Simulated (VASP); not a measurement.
**Si6As: single point with PBE**

Si6As:

```xyz
7
Lattice="5.9940 0.0000 0.0000 0.0000 5.9940 0.0000 0.0000 0.0000 5.9940" Properties=species:S:1:pos:R:3 pbc="T T T"
Si    1.2289    2.9970    2.9970
Si    2.9970    1.2289    2.9970
Si    4.7651    2.9970    2.9970
Si    2.9970    4.7651    2.9970
Si    2.9970    2.9970    1.2289
Si    2.9970    2.9970    4.7651
As    0.0000    0.0000    0.0000
```

The cell was generated, and may not be a known phase.

* Program: VASP 6.6.1
* Task: single point
* Functional: PBE
* Potentials or basis: VASP PAW PBE potentials, release 64 (Si, As)
* Cutoff: 500 eV
* k mesh: 3 × 3 × 3
* Occupations: gaussian, width 0.2 eV
* Spin: no spin polarisation

```
Pressure               : 0.0 GPa
Largest force          : 0.022 eV/Å
Band gap on the k mesh : zero (an odd number of electrons rules out a gap without spin polarisation)
```

Forces on the atoms (eV/Å):
```
Si   0.022  0.000  0.000
Si   0.000  0.022  0.000
Si  -0.022  0.000  0.000
Si   0.000 -0.022  0.000
Si   0.000  0.000  0.022
Si   0.000  0.000 -0.022
As   0.000  0.000  0.000
```

Levels at points of the mesh, in eV from the Fermi level:
```csv
k point,band 12,band 13,band 14,band 15,band 16,band 17
"(0.00, 0.00, 0.00)",-0.36,-0.36,-0.36,0.24,0.24,0.24
```

It took 39 s on 1 thread of Intel Xeon 8481C (shared host), peak memory 0.3 GiB.

Caveat: an odd number of electrons without spin polarisation forces a metal; a magnetic or distorted state may lie lower.
